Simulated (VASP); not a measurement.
Wanted: the native input for a VASP 6.6.1 run.

```
Task                   : single point
Functional             : r2SCAN
Potentials or basis    : VASP PAW PBE potentials, release 64 (Cd, Se)
Cutoff                 : 520 eV
k mesh                 : 6 × 6 × 4
Occupations            : gaussian, width 0.02 eV
Spin                   : no spin polarisation
Dipole correction      : no
Further INCAR settings : ALGO = Normal; EDIFF = 1e-06; NBANDS = 26
```

CdSe:

```xyz
4
Lattice="4.4259 0.0000 0.0000 -2.2129 3.8329 0.0000 0.0000 0.0000 7.2149" Properties=species:S:1:pos:R:3 pbc="T T T"
Cd    0.0000    2.5553    0.0325
Cd    2.2129    1.2776    3.6400
Se    0.0000    2.5553    2.7452
Se    2.2129    1.2776    6.3526
```

One way to write it, as run:

POSCAR

```
CdSe
1.0
    4.4258708196      0.0000000000      0.0000000000
   -2.2129354098      3.8329165636      0.0000000000
    0.0000000000      0.0000000000      7.2148889252
Cd Se
2 2
Direct
    0.3333333333      0.6666666667      0.0045109626
    0.6666666667      0.3333333333      0.5045109626
    0.3333333333      0.6666666667      0.3804890374
    0.6666666667      0.3333333333      0.8804890374
```

INCAR.step1

```
ALGO     = Normal         # electronic algorithm
EDIFF    = 1E-4           # SCF threshold, eV
ENCUT    = 520            # plane-wave cutoff, eV
GGA      = PE             # functional
ISMEAR   = 0              # smearing method
LASPH    = T              # aspherical terms in the spheres
LCHARG   = F              # write CHGCAR
LREAL    = F              # projectors in reciprocal space
LWAVE    = T              # write WAVECAR
NBANDS   = 26             # bands
NELM     = 80             # most SCF steps
PREC     = Accurate       # precision mode
SIGMA    = 0.02           # smearing width, eV
```

INCAR.step2

```
ALGO     = Normal         # electronic algorithm
EDIFF    = 1E-6           # SCF threshold, eV
ENCUT    = 520            # plane-wave cutoff, eV
ISIF     = 2              # what is computed and relaxed
ISMEAR   = 0              # smearing method
ISTART   = 1            
LASPH    = T              # aspherical terms in the spheres
LCHARG   = T              # write CHGCAR
LELF     = T              # ELF
LMIXTAU  = T            
LREAL    = F              # projectors in reciprocal space
LVHAR    = T            
LWAVE    = F              # write WAVECAR
METAGGA  = R2SCAN         # meta-GGA
NBANDS   = 26             # bands
NELM     = 80             # most SCF steps
PREC     = Accurate       # precision mode
SIGMA    = 0.02           # smearing width, eV
```

KPOINTS

```
k-points
0
Gamma
  6 6 4
```

Potentials or basis: VASP PAW PBE potentials, release 64 (Cd, Se).

Command:

```bash
$ cat potpaw_PBE.64/Cd/POTCAR potpaw_PBE.64/Se/POTCAR > POTCAR
$ cp INCAR.step1 INCAR
$ mpirun -np 1 vasp_std > vasp.out
$ cp INCAR.step2 INCAR
$ mpirun -np 1 vasp_std > vasp.out
```

Results of the run:

```yaml
Pressure: -2.4 GPa
Band_gap_on_the_k_mesh: 0.95 eV
```

Caveat: the PAW data sets were made with another functional, which shifts forces and pressure a little.

It took 2 min on 1 thread of Intel(R) Xeon(R) 6975P-C (Granite Rapids), on a shared host, peak memory 0.3 GiB.
